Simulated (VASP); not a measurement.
A run of VASP 6.6.1:

File POSCAR:

```
In4O5
1.0
    2.7435000000      1.5839600000      4.8366670000
   -2.7435000000      1.5839600000      4.8366670000
    0.0000000000     -3.1679210000      4.8366670000
In O
4 5
Direct
    0.3638220000      0.3531830000      0.3517750000
    0.1446400000      0.1456990000      0.1427710000
    0.6431650000      0.6340170000      0.6450530000
    0.8548550000      0.8580500000      0.8599180000
    0.5516270000      0.9533020000      0.2519650000
    0.9474860000      0.2410700000      0.5489890000
    0.2479580000      0.5438560000      0.9594030000
    0.4542070000      0.0509720000      0.7511570000
    0.0528960000      0.7510450000      0.4528560000
```

File INCAR.step1:

```
SYSTEM = In4O5
PREC     = Accurate       ! precision mode
ENCUT    = 520            ! plane-wave cutoff, eV
EDIFF    = 1E-5           ! SCF threshold, eV
ISMEAR   = 0              ! smearing method
SIGMA    = 0.01           ! smearing width, eV
LREAL    = .FALSE.        ! projectors in reciprocal space
LASPH    = .TRUE.         ! aspherical terms in the spheres
NELM     = 80             ! most SCF steps
ALGO     = Normal         ! electronic algorithm
ISIF     = 2              ! what is computed and relaxed
LWAVE    = .TRUE.         ! write WAVECAR
LCHARG   = .FALSE.        ! write CHGCAR
NBANDS   = 51             ! bands
GGA      = PE             ! functional
```

INCAR.step2

```
SYSTEM = In4O5
PREC     = Accurate       ! precision mode
ENCUT    = 520            ! plane-wave cutoff, eV
EDIFF    = 1E-7           ! SCF threshold, eV
ISMEAR   = 0              ! smearing method
SIGMA    = 0.01           ! smearing width, eV
LREAL    = .FALSE.        ! projectors in reciprocal space
LASPH    = .TRUE.         ! aspherical terms in the spheres
NELM     = 80             ! most SCF steps
ALGO     = Normal         ! electronic algorithm
ISIF     = 2              ! what is computed and relaxed
LWAVE    = .FALSE.        ! write WAVECAR
LCHARG   = .FALSE.        ! write CHGCAR
GGA      = PE             ! functional
LHFCALC  = .TRUE.         ! exact exchange
HFSCREEN = 0.2079         ! screening, 1/A
PRECFOCK = Fast         
NBANDS   = 51             ! bands
ISTART   = 1
```

Contents of KPOINTS:

```
regular mesh
0
G
  2 2 2
  0 0 0
```

Potentials or basis: VASP PAW PBE potentials, release 64 (In_d, O).

Launch:

```sh
$ cat potpaw_PBE.64/In_d/POTCAR potpaw_PBE.64/O/POTCAR > POTCAR
$ cp INCAR.step1 INCAR
$ mpirun -np 1 vasp_std > vasp.out
$ cp INCAR.step2 INCAR
$ mpirun -np 1 vasp_std > vasp.out
```

Hardware: 1 thread of AMD EPYC (Zen 3) (shared host).

Estimate the wall time of this run.

Wall time 35 min on 1 thread of AMD EPYC (Zen 3), on a shared host, peak memory 0.43 GiB. Counts: k points 8.
